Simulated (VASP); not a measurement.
# Cu in VASP: further runs

The runs below take Cu through single point, with LDA.

Program: VASP 6.6.1. These are calculated values, not measurements. Logs are shortened: lines on timing, memory, paths and dates and some standing lists are left out, and cuts for length are marked.

### Step 1. The cell of the first run

The cell holds a slab with vacuum, 3 atoms: a = 2.487 Å, b = 2.487 Å, c = 16.425 Å, α = 90.00°, β = 90.00°, γ = 90.00°.

### Step 2. Single point, LDA

Contents of INCAR:

```
ALGO = Normal
DIPOL = 0.5 0.5 0.500
EDIFF = 1E-7
ENCUT = 520
IDIPOL = 3
ISIF = 2
ISMEAR = -1
LASPH = True
LCHARG = False
LDIPOL = True
LREAL = False
LWAVE = False
NBANDS = 24
NELM = 100
PREC = Accurate
SIGMA = 0.08
```

Contents of KPOINTS:

```
k-points
0
Gamma
  15 15 1
```

Contents of POSCAR:

```
Cu
1.0
    2.4874897871      0.0000000000      0.0000000000
    0.0000000000      2.4874897871      0.0000000000
    0.0000000000      0.0000000000     16.4247000000
Cu
3
Direct
    0.0000000000      0.0000000000      0.3957467503
    0.5000000000      0.5000000000      0.4999996601
    0.0000000000      0.0000000000      0.6042532497
```

Potentials or basis: VASP PAW LDA potentials, release 64 (Cu).

Started as:

```sh
cat potpaw_LDA.64/Cu/POTCAR > POTCAR
mpirun -np 1 vasp_std > vasp.out
```

OUTCAR:

```text
EDIFF = 1E-7
   ENCUT = 520
   ISIF = 2
   ISMEAR = -1
   LASPH = True
   LREAL = False
   NELM = 100
   PREC = Accurate

 ion  position               nearest neighbor table
   1  0.000  0.000  0.396-   2 2.45   2 2.45   2 2.45   2 2.45
   2  0.500  0.500  0.500-   1 2.45   1 2.45   1 2.45   1 2.45   3 2.45   3 2.45   3 2.45   3 2.45

   3  0.000  0.000  0.604-   2 2.45   2 2.45   2 2.45   2 2.45

  LATTYP: Found a simple tetragonal cell.
 ALAT       =     2.4874897871
 C/A-ratio  =     6.6029215819

  Lattice vectors:

 A1 = (   2.4874897871,   0.0000000000,   0.0000000000)
 A2 = (   0.0000000000,   2.4874897871,   0.0000000000)
 A3 = (   0.0000000000,   0.0000000000,  16.4247000000)

Analysis of symmetry for initial positions (statically):
=====================================================================
 Subroutine PRICEL returns:
 Original cell was already a primitive cell.

 Routine SETGRP: Setting up the symmetry group for a
 simple tetragonal supercell.

 Subroutine GETGRP returns: Found 16 space group operations
 (whereof 16 operations were pure point group operations)
 out of a pool of 16 trial point group operations.

The static configuration has the point symmetry D_4h.

Analysis of symmetry for dynamics (positions and initial velocities):
=====================================================================
 Subroutine PRICEL returns:
 Original cell was already a primitive cell.

 Routine SETGRP: Setting up the symmetry group for a
 simple tetragonal supercell.

 Subroutine GETGRP returns: Found 16 space group operations
 (whereof 16 operations were pure point group operations)
 out of a pool of 16 trial point group operations.

The dynamic configuration has the point symmetry D_4h.

 Subroutine INISYM returns: Found 16 space group operations
 (whereof 16 operations are pure point group operations),
 and found     1 'primitive' translations

----------------------------------------------------------------------------------------

                                     Primitive cell

  volume of cell :     101.6296

  direct lattice vectors                    reciprocal lattice vectors
     2.487489787  0.000000000  0.000000000     0.402011701  0.000000000  0.000000000
     0.000000000  2.487489787  0.000000000     0.000000000  0.402011701  0.000000000
     0.000000000  0.000000000 16.424700000     0.000000000  0.000000000  0.060883913

  length of vectors
     2.487489787  2.487489787 16.424700000     0.402011701  0.402011701  0.060883913

  position of ions in fractional coordinates (direct lattice)
     0.000000000  0.000000000  0.395746750
     0.500000000  0.500000000  0.499999660
     0.000000000  0.000000000  0.604253250

  ion indices of the primitive-cell ions
   primitive index   ion index
                 1           1
                 2           2
                 3           3

----------------------------------------------------------------------------------------

 KPOINTS: k-points

Automatic generation of k-mesh.
 Grid dimensions read from file:
 generate k-points for:   15   15    1

 Generating k-lattice:

  Cartesian coordinates                     Fractional coordinates (reciprocal lattice)
     0.026800780  0.000000000  0.000000000     0.066666667  0.000000000  0.000000000
     0.000000000  0.026800780  0.000000000     0.000000000  0.066666667  0.000000000
     0.000000000  0.000000000  0.060883913     0.000000000  0.000000000  1.000000000

  Length of vectors
     0.026800780  0.026800780  0.060883913

  Shift w.r.t. Gamma in fractional coordinates (k-lattice)
     0.000000000  0.000000000  0.000000000

 Subroutine IBZKPT returns following result:
 ===========================================

 Found     36 irreducible k-points:

 Following reciprocal coordinates:
            Coordinates               Weight
  0.000000  0.000000  0.000000      1.000000
  0.066667  0.000000  0.000000      4.000000
  0.133333  0.000000  0.000000      4.000000
  0.200000  0.000000  0.000000      4.000000
  0.266667  0.000000  0.000000      4.000000
  0.333333  0.000000  0.000000      4.000000
[... 16 lines left out ...]
  0.266667  0.200000  0.000000      8.000000
  0.333333  0.200000  0.000000      8.000000
 [... further k-points ...]
   k-points           NKPTS =     36   k-points in BZ     NKDIM =     36   number of bands    NBANDS=     24
   number of dos      NEDOS =    301   number of ions     NIONS =      3
   total plane-waves  NPLWV =  50400
   dimension x,y,z NGX =    20 NGY =   20 NGZ =  126
   dimension x,y,z NGXF=    40 NGYF=   40 NGZF=  252
   ions per type =               3
   NGX,Y,Z   is equivalent  to a cutoff of  13.37, 13.37, 12.75 a.u.
   NGXF,Y,Z  is equivalent  to a cutoff of  26.73, 26.73, 25.51 a.u.
 SYSTEM =  unknown system
   PREC   = accura    normal or accurate (medium, high low for compatibility)
   ISTART =      0    job   : 0-new  1-cont  2-samecut
   ICHARG =      2    charge: 1-file 2-atom 10-const
   ISPIN  =      1    spin polarized calculation?
   LNONCOLLINEAR =      F non collinear calculations
   LSORBIT =      F    spin-orbit coupling
   LASPH  =      T    aspherical Exc in radial PAW
   ENCUT  =  520.0 eV  38.22 Ry    6.18 a.u.   4.63  4.63 30.54*2*pi/ulx,y,z
   NELM   =    100;   NELMIN=  2; NELMDL= -5     # of ELM steps
   EDIFF  = 0.1E-06   stopping-criterion for ELM
   LREAL  =      F    real-space projection
   EDIFFG = 0.1E-05   stopping-criterion for IOM
   NSW    =      0    number of steps for IOM
   IBRION =     -1    ionic relax: 0-MD 1-quasi-New 2-CG
   NFREE  =      0    steps in history (QN), initial steepest desc. (CG)
   ISIF   =      2    stress and relaxation
   ISYM   =      2    0-nonsym 1-usesym 2-fastsym
   POTIM  = 0.5000    time-step for ionic-motion
   TEBEG  =    0.0;   TEEND  =   0.0 temperature during run
   PSTRESS=    0.0 pullay stress
   NELECT =      33.0000    total number of electrons
   NUPDOWN=      -1.0000    fix difference up-down
   EMIN   =  10.00;   EMAX   =-10.00  energy-range for DOS
   EFERMI =   0.00;   METHOD = LEGACY
   ISMEAR =    -1;   SIGMA  =   0.08  broadening in eV -4-tet -1-fermi 0-gaus
   EFERMI_NEDOS =   21; number of points for ismear=-14 and -15
   IALGO  =     38    algorithm
   IMIX   =      4    mixing-type and parameters
     AMIX     =   0.40;   BMIX     =  1.00
     AMIX_MAG =   1.60;   BMIX_MAG =  1.00
  volume/ion in A,a.u.               =      33.88       228.61
  Fermi-wavevector in a.u.,A,eV,Ry     =   1.125225  2.126367 17.226769  1.266132
  Thomas-Fermi vector in A             =   2.261901
   LORBIT       =      0    0 simple, 1 ext, 2 COOP (PROOUT), +10 PAW based schemes
   GGA     = CA    functional components
   LHFCALC =     F    Hartree Fock is set to
   AEXX    =    0.0000 exact exchange contribution
   IVDW    =     0    specifies the selected vdW correction
   LEPSILON=     F    determine dielectric tensor
   LRPA    =     F    only Hartree local field effects (RPA)
 non-spin polarized calculation
  energy-cutoff  :      520.00
  volume of cell :      101.63
 maximum number of plane-waves:      2793
 NGX is ok and might be reduce to    20
   NGX =  9   NGY =  9   NGZ = 61

 number of electron      33.0000038 magnetization

 dipolmoment           0.000000      0.000000      0.000022 electrons x Angstroem

 Free energy of the ion-electron system (eV)
  ---------------------------------------------------
  ext. energy  EPLUGINS =         0.00000000
  ---------------------------------------------------
  free energy    TOTEN  =       -12.61025565 eV

  energy without entropy =      -12.59004895  energy(sigma->0) =      -12.60015230

 E-fermi :  -0.6461     XC(G=0):  -5.5788

 val. band max:       -0.6969004154   @ k =   0.4000   0.1333   0.0000
 cond. band min:      -0.5609607239   @ k =   0.4667   0.0667   0.0000
 fundamental gap:      0.1359396915
 Fermi energy:        -0.6461010756

 k-point     1 :       0.0000    0.0000    0.0000
  band No.  band energies     occupation
      1      -9.6098      2.00000
      2      -6.8806      2.00000
      3      -5.7653      2.00000
      4      -5.2412      2.00000
      5      -4.3244      2.00000
      6      -3.8826      2.00000
[... 16 lines left out ...]
     23       8.2967      0.00000
     24       9.4053      0.00000

 k-point     2 :       0.0667    0.0000    0.0000
  band No.  band energies     occupation
      1      -9.4988      2.00000
      2      -6.7848      2.00000
      3      -5.6994      2.00000
      4      -5.2114      2.00000
      5      -4.3127      2.00000
      6      -3.8559      2.00000
[... 16 lines left out ...]
     23       8.4098      0.00000
     24       9.4922      0.00000

 k-point     3 :       0.1333    0.0000    0.0000
  band No.  band energies     occupation
      1      -9.1712      2.00000
      2      -6.5161      2.00000
      3      -5.5208      2.00000
      4      -5.1207      2.00000
      5      -4.2726      2.00000
      6      -3.7827      2.00000
[... 16 lines left out ...]
     23       8.7484      0.00000
     24       9.7310      0.00000
[... 514 lines left out ...]
 k-point    23 :       0.2667    0.2000    0.0000
  band No.  band energies     occupation
      1      -7.1201      2.00000
      2      -5.2312      2.00000
      3      -4.7441      2.00000
      4      -4.5810      2.00000
      5      -4.4442      2.00000
      6      -3.8496      2.00000
[... 16 lines left out ...]
     23       8.2361      0.00000
     24       9.4205      0.00000

 k-point    24 :       0.3333    0.2000    0.0000
  band No.  band energies     occupation
      1      -6.4598      2.00000
      2      -5.1969      2.00000
      3      -4.6987      2.00000
      4      -4.5110      2.00000
      5      -4.4354      2.00000
      6      -3.8347      2.00000
[... 16 lines left out ...]
     23       8.7046      0.00000
     24       9.1509      0.00000

 [... further k-points ...]

------------------------ aborting loop because EDIFF is reached ----------------------------------------

 vacuum level on the upper side and lower side of the slab       (xc-potential included)        -0.156        -0.156

  FORCE on cell =-STRESS in cart. coord.  units (eV):
  Direction    XX          YY          ZZ          XY          YZ          ZX
  --------------------------------------------------------------------------------------
  -------------------------------------------------------------------------------------
  Total       -1.4461864     -1.4461864      0.1432538      0.0000000      0.0000000      0.0000000
  in kB      -22.7989477    -22.7989477      2.2583784      0.0000000      0.0000000      0.0000000
  external PRESSURE =     -14.4465057 kB  Pullay stress =       0.0000000 kB

 VOLUME and BASIS-vectors are now :
 -----------------------------------------------------------------------------
  energy-cutoff  :      520.00
  volume of cell :      101.63
      direct lattice vectors                 reciprocal lattice vectors
     2.487489787  0.000000000  0.000000000     0.402011701  0.000000000  0.000000000
     0.000000000  2.487489787  0.000000000     0.000000000  0.402011701  0.000000000
     0.000000000  0.000000000 16.424700000     0.000000000  0.000000000  0.060883913

 POSITION                                       TOTAL-FORCE (eV/Angst)
 -----------------------------------------------------------------------------------
      0.00000      0.00000      6.50002        -0.000000      0.000000     -0.047363
      1.24374      1.24374      8.21234        -0.000000      0.000000     -0.000000
      0.00000      0.00000      9.92468         0.000000     -0.000000      0.047363
 -----------------------------------------------------------------------------------
    total drift:                               -0.000000      0.000000      0.004749

  FREE ENERGIE OF THE ION-ELECTRON SYSTEM (eV)
  ---------------------------------------------------
  free  energy   TOTEN  =       -12.6102556547 eV

  energy  without entropy=      -12.5900489546  energy(sigma->0) =      -12.60015230

 vacuum level on the upper side and lower side of the slab         4.197         4.196
```

Run time: 61 s. Hardware: 1 thread of Intel Xeon 6975P-C (Granite Rapids), shared host; peak memory 0.21 GiB.

What came out:

- Free energy: -12.6103 eV
- Largest force: 0.047 eV/Å

Forces in eV/Å, atoms in the order of the input:
```
Cu   0.000  0.000 -0.047
Cu   0.000  0.000  0.000
Cu   0.000  0.000  0.047
```

Levels at points of the mesh, in eV from the Fermi level:
```tsv
k point	band 14	band 15	band 16	band 17	band 18	band 19	band 20	band 21
(0.00, 0.00, 0.00)	-1.60	-1.49	-1.49	-1.48	-0.99	1.18	4.57	5.44
```

### Step 3. Single point, LDA

This run uses another cell than the first one, of 40.26 Å³/atom, 1.188 times its volume.

Contents of INCAR:

```
  ALGO = Normal
  DIPOL = 0.5 0.5 0.500
  EDIFF = 1E-6
  ENCUT = 520
  IDIPOL = 3
  ISIF = 2
  ISMEAR = -1
  LASPH = True
  LCHARG = False
  LDIPOL = True
  LREAL = False
  LWAVE = False
  NBANDS = 24
  NELM = 100
  PREC = Accurate
  SIGMA = 0.08
```

KPOINTS is that of step 2.

Contents of POSCAR:

```
Cu
1.0
    2.4874897871      0.0000000000      0.0000000000
    0.0000000000      2.4874897871      0.0000000000
    0.0000000000      0.0000000000     19.5178000000
Cu
3
Direct
    0.0000000000      0.0000000000      0.4098811907
    0.5000000000      0.5000000000      0.5000000000
    0.0000000000      0.0000000000      0.5901188093
```

Potentials or basis: VASP PAW LDA potentials, release 64 (Cu).

Started as:

```sh
cat potpaw_LDA.64/Cu/POTCAR > POTCAR
mpirun -np 1 vasp_std > vasp.out
```

Run time: 72 s. Hardware: 1 thread of Intel Xeon 6975P-C (Granite Rapids), shared host; peak memory 0.23 GiB.

Results (log left out):

```
Free energy   : -12.6036 eV
Largest force : 0.195 eV/Å
```

Forces on the atoms (eV/Å):
```
Cu   0.000  0.000  0.195
Cu   0.000  0.000  0.000
Cu   0.000  0.000 -0.195
```

Levels at points of the mesh, in eV from the Fermi level:
| k point | band 14 | band 15 | band 16 | band 17 | band 18 | band 19 | band 20 | band 21 |
| --- | --- | --- | --- | --- | --- | --- | --- | --- |
| (0.00, 0.00, 0.00) | -1.56 | -1.49 | -1.49 | -1.47 | -1.05 | 1.04 | 4.63 | 5.14 |

### Step 4. Single point, LDA

This run uses another cell than the first one, of 40.26 Å³/atom, 1.188 times its volume.

Contents of INCAR:

```
PREC = Accurate ; ENCUT = 520
EDIFF = 1E-6 ; ISMEAR = -1
SIGMA = 0.08 ; LREAL = False
LASPH = True ; NELM = 60
ALGO = Normal ; ISIF = 2
LWAVE = False ; LCHARG = False
LDIPOL = True ; IDIPOL = 3
DIPOL = 0.5 0.5 0.500 ; GGA = CA
NBANDS = 24
```

Contents of KPOINTS:

```
regular mesh
0
Gamma
  15 15 1
```

Contents of POSCAR:

```
Cu
1.0
    2.4874897871      0.0000000000      0.0000000000
    0.0000000000      2.4874897871      0.0000000000
    0.0000000000      0.0000000000     19.5178000000
Cu
3
Direct
    0.0000000000      0.0000000000      0.4122684683
    0.5000000000      0.5000000000      0.4999998093
    0.0000000000      0.0000000000      0.5877317224
```

Potentials or basis: VASP PAW LDA potentials, release 64 (Cu).

Started as:

```sh
cat potpaw_LDA.64/Cu/POTCAR > POTCAR
mpirun -np 1 vasp_std > vasp.out
```

OUTCAR:

```text
PREC = Accurate
   ENCUT = 520
   EDIFF = 1E-6
   ISMEAR = -1
   LREAL = False
   LASPH = True
   NELM = 60
   ISIF = 2
   GGA = CA

 ion  position               nearest neighbor table
   1  0.000  0.000  0.412-   2 2.45   2 2.45   2 2.45   2 2.45
   2  0.500  0.500  0.500-   1 2.45   1 2.45   1 2.45   1 2.45   3 2.45   3 2.45   3 2.45   3 2.45

   3  0.000  0.000  0.588-   2 2.45   2 2.45   2 2.45   2 2.45

  LATTYP: Found a simple tetragonal cell.
 ALAT       =     2.4874897871
 C/A-ratio  =     7.8463839736

  Lattice vectors:

 A1 = (   2.4874897871,   0.0000000000,   0.0000000000)
 A2 = (   0.0000000000,   2.4874897871,   0.0000000000)
 A3 = (   0.0000000000,   0.0000000000,  19.5178000000)

Analysis of symmetry for initial positions (statically):
=====================================================================
 Subroutine PRICEL returns:
 Original cell was already a primitive cell.

 Routine SETGRP: Setting up the symmetry group for a
 simple tetragonal supercell.

 Subroutine GETGRP returns: Found 16 space group operations
 (whereof 16 operations were pure point group operations)
 out of a pool of 16 trial point group operations.

The static configuration has the point symmetry D_4h.

[... 170 lines left out ...]
 fundamental gap:      0.1359417991
 Fermi energy:        -1.3351983126

 k-point     1 :       0.0000    0.0000    0.0000
  band No.  band energies     occupation
      1     -10.2989      2.00000
      2      -7.5697      2.00000
      3      -6.4544      2.00000
      4      -5.9303      2.00000
      5      -5.0135      2.00000
      6      -4.5718      2.00000
[... 637 lines left out ...]
     23       7.6959      0.00000
     24       7.9091      0.00000

 [... further k-points ...]

------------------------ aborting loop because EDIFF is reached ----------------------------------------

 vacuum level on the upper side and lower side of the slab       (xc-potential included)        -0.186        -0.186

  FORCE on cell =-STRESS in cart. coord.  units (eV):
  Direction    XX          YY          ZZ          XY          YZ          ZX
  --------------------------------------------------------------------------------------
  -------------------------------------------------------------------------------------
  Total       -1.4440257     -1.4440257      0.1447924      0.0000000      0.0000000      0.0000000
  in kB      -19.1572000    -19.1572000      1.9208911      0.0000000      0.0000000      0.0000000
  external PRESSURE =     -12.1311696 kB  Pullay stress =       0.0000000 kB

 VOLUME and BASIS-vectors are now :
 -----------------------------------------------------------------------------
  energy-cutoff  :      520.00
  volume of cell :      120.77
      direct lattice vectors                 reciprocal lattice vectors
     2.487489787  0.000000000  0.000000000     0.402011701  0.000000000  0.000000000
     0.000000000  2.487489787  0.000000000     0.000000000  0.402011701  0.000000000
     0.000000000  0.000000000 19.517800000     0.000000000  0.000000000  0.051235283

 POSITION                                       TOTAL-FORCE (eV/Angst)
 -----------------------------------------------------------------------------------
      0.00000      0.00000      8.04657         0.000000      0.000000     -0.047452
      1.24374      1.24374      9.75890         0.000000      0.000000      0.000000
      0.00000      0.00000     11.47123        -0.000000     -0.000000      0.047452
 -----------------------------------------------------------------------------------
    total drift:                               -0.000000      0.000000      0.000238

  FREE ENERGIE OF THE ION-ELECTRON SYSTEM (eV)
  ---------------------------------------------------
  free  energy   TOTEN  =       -12.6107228871 eV

  energy  without entropy=      -12.5905164295  energy(sigma->0) =      -12.60061966

 vacuum level on the upper side and lower side of the slab         3.550         3.550
```

OSZICAR:

```text
N       E                     dE             d eps       ncg     rms          rms(c)
DAV:   1     0.255672479349E+03    0.25567E+03   -0.13861E+04  1728   0.155E+03
DAV:   2     0.584024930416E+00   -0.25509E+03   -0.24112E+03  1744   0.314E+02
DAV:   3    -0.147815805745E+02   -0.15366E+02   -0.14806E+02  2088   0.125E+02
[... 13 lines left out ...]
DAV:  17    -0.126107032920E+02   -0.10230E-04   -0.17548E-06  1416   0.388E-02    0.174E-03
DAV:  18    -0.126107095131E+02   -0.62211E-05   -0.13026E-06  1512   0.125E-02    0.131E-03
DAV:  19    -0.126107180126E+02   -0.84995E-05   -0.76338E-07  1400   0.181E-02    0.142E-03
DAV:  20    -0.126107223402E+02   -0.43276E-05   -0.45069E-07  1280   0.139E-02    0.278E-04
DAV:  21    -0.126107228871E+02   -0.54688E-06   -0.62324E-08  1352   0.209E-03
   1 F= -.12610723E+02 E0= -.12600620E+02  d E =-.202065E-01
```

Wall time 65 s (1 thread of Intel Xeon 6975P-C (Granite Rapids), shared host); peak memory 0.23 GiB.

What came out:

| Property | Result |
| --- | --- |
| Free energy | -12.6107 eV |
| Largest force | 0.047 eV/Å |

Forces on the atoms (eV/Å):
```
Cu   0.000  0.000 -0.047
Cu   0.000  0.000  0.000
Cu   0.000  0.000  0.047
```

(Part 1 of 2 ends here.)
